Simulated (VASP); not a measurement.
Ba4Hf3ZrO12:

```xyz
40
Lattice="8.3269 0.0000 0.0000 0.0000 8.3269 0.0000 0.0000 0.0000 8.3269" Properties=species:S:1:pos:R:3 pbc="T T T"
Ba    8.2987    8.3107    0.0145
Ba    8.3235    0.0085    4.1832
Ba    8.2869    4.1791    8.3135
Ba    0.0134    4.1256    4.1227
Ba    4.1538    0.0372    8.3170
Ba    4.1662    0.0125    4.1527
Ba    4.1399    4.1772    8.3127
Ba    4.1623    4.1177    4.1722
Zr    2.0744    2.0898    2.0789
Zr    2.0925    2.0568    6.2455
Hf    2.0943    6.2551    2.0646
Hf    2.1072    6.2646    6.2439
Hf    6.2696    2.0613    2.0886
Hf    6.2363    2.1120    6.2701
Hf    6.2536    6.2713    2.0760
Hf    6.2734    6.2207    6.2563
O     2.0774    2.0769    8.3263
O     2.0675    2.0821    4.1642
O     2.0640    6.2535    0.0077
O     2.0794    6.2628    4.1424
O     6.2191    2.0985    0.0144
O     6.2450    2.0716    4.1445
O     6.2487    6.2536    0.0330
O     6.2679    6.2037    4.1705
O     0.0455    2.0769    2.0829
O     8.3236    2.0882    6.2603
O     8.3209    6.2462    2.0722
O     0.0225    6.2412    6.2638
O     4.1709    2.0530    2.0635
O     4.1651    2.0913    6.2399
O     4.1316    6.2373    2.0820
O     4.1477    6.2331    6.2357
O     2.0737    0.0109    2.0734
O     2.1007    8.3115    6.2530
O     2.0961    4.1795    2.1081
O     2.0638    4.1520    6.2493
O     6.2987    8.3016    2.0592
O     6.2701    8.3194    6.2642
O     6.2360    4.1944    2.0578
O     6.2652    4.1508    6.2444
```

```yaml
Program: VASP 6.6.1
Task: relaxation of volume and atoms at fixed shape
Functional: PBEsol
Potentials_or_basis: VASP PAW PBE potentials, release 64 (Ba_sv, Zr_sv, Hf_pv, O)
Cutoff: 700 eV
k_mesh: 1 × 1 × 1, shifted
Occupations: fermi-dirac, width 0.05 eV
Spin: no spin polarisation
```

At the start: pressure 0.0 GPa; volume 14.43 Å³/atom.

Where does the relaxation end?

Over 14 steps the energy falls by 7.0 meV/atom and the volume is 14.42 Å³/atom (-0.1 %); space group Cmc2_1 (No. 36, to 0.1 Å) before, P4/mmm (No. 123, to 0.1 Å).

Step by step:
| step | energy change (eV) | largest force (eV/Å) | pressure (GPa) | volume (Å³) |
| --- | --- | --- | --- | --- |
| 1 | 0.0000 | 1.4064 | 0.02 | 577.36 |
| 2 | -0.1751 | 0.7047 | -0.13 | 577.52 |
| 3 | -0.2220 | 0.3164 | -0.15 | 577.47 |
| 4 | -0.2546 | 0.1991 | 0.14 | 576.41 |
| 5 | -0.2589 | 0.2055 | 0.31 | 575.86 |
| 6 | -0.2717 | 0.1045 | -0.26 | 577.71 |
| 7 | -0.2717 | 0.1063 | -0.26 | 577.73 |
| 8 | -0.2777 | 0.0843 | 0.12 | 576.45 |
| 9 | -0.2777 | 0.0836 | 0.15 | 576.35 |
| 10 | -0.2794 | 0.0602 | -0.08 | 577.08 |
| 11 | -0.2794 | 0.0472 | -0.05 | 576.98 |
| 12 | -0.2804 | 0.0337 | -0.02 | 576.90 |
| 13 | -0.2806 | 0.0433 | -0.01 | 576.84 |
| 14 | -0.2808 | 0.0298 | 0.02 | 576.76 |

Final structure:
```
Ba Zr Hf O
1.0
     8.32398    0.00000    0.00000
     0.00000    8.32398    0.00000
     0.00000    0.00000    8.32398
Ba Zr Hf O
8 2 6 24
Direct
  0.99966 0.99940 0.99987
  0.99967 0.99925 0.49985
  0.99964 0.50013 0.99984
  0.99962 0.50043 0.49984
  0.50068 0.99935 0.99994
  0.50051 0.99944 0.49985
  0.50068 0.50036 0.99991
  0.50075 0.50027 0.49996
  0.25027 0.24992 0.24995
  0.25028 0.24992 0.74992
  0.25029 0.74986 0.24993
  0.25018 0.74996 0.75003
  0.75007 0.24984 0.24997
  0.75016 0.24987 0.75005
  0.75022 0.74991 0.25008
  0.75014 0.74991 0.74998
  0.25062 0.25055 0.00001
  0.24967 0.24946 0.49994
  0.25072 0.74955 0.99999
  0.24976 0.75058 0.50000
  0.74965 0.24949 0.00001
  0.75039 0.25003 0.50001
  0.74994 0.74974 0.99997
  0.75067 0.74964 0.49998
  0.99861 0.25106 0.24958
  0.99874 0.24917 0.75034
  0.00019 0.74864 0.24953
  0.00014 0.75051 0.75036
  0.50176 0.24850 0.25045
  0.50182 0.25053 0.74941
  0.50059 0.75106 0.25040
  0.50053 0.74902 0.74954
  0.24910 0.99835 0.24959
  0.25121 0.99836 0.75054
  0.25181 0.50147 0.25069
  0.24974 0.50154 0.74928
  0.75165 0.99965 0.25001
  0.74961 0.99962 0.74986
  0.74913 0.49995 0.24991
  0.75108 0.50002 0.75013
```

Caveat: the PAW data sets were made with another functional, which shifts forces and pressure a little.

Timing: the PBEsol cell relaxation behind this (40 atoms in its input) took 95 min of wall time on one MPI rank of Intel Xeon Platinum 8259CL (Skylake/Cascade Lake). Command: `mpirun -np 1 vasp_std > vasp.out`. The host was shared with other jobs, which can slow a run.
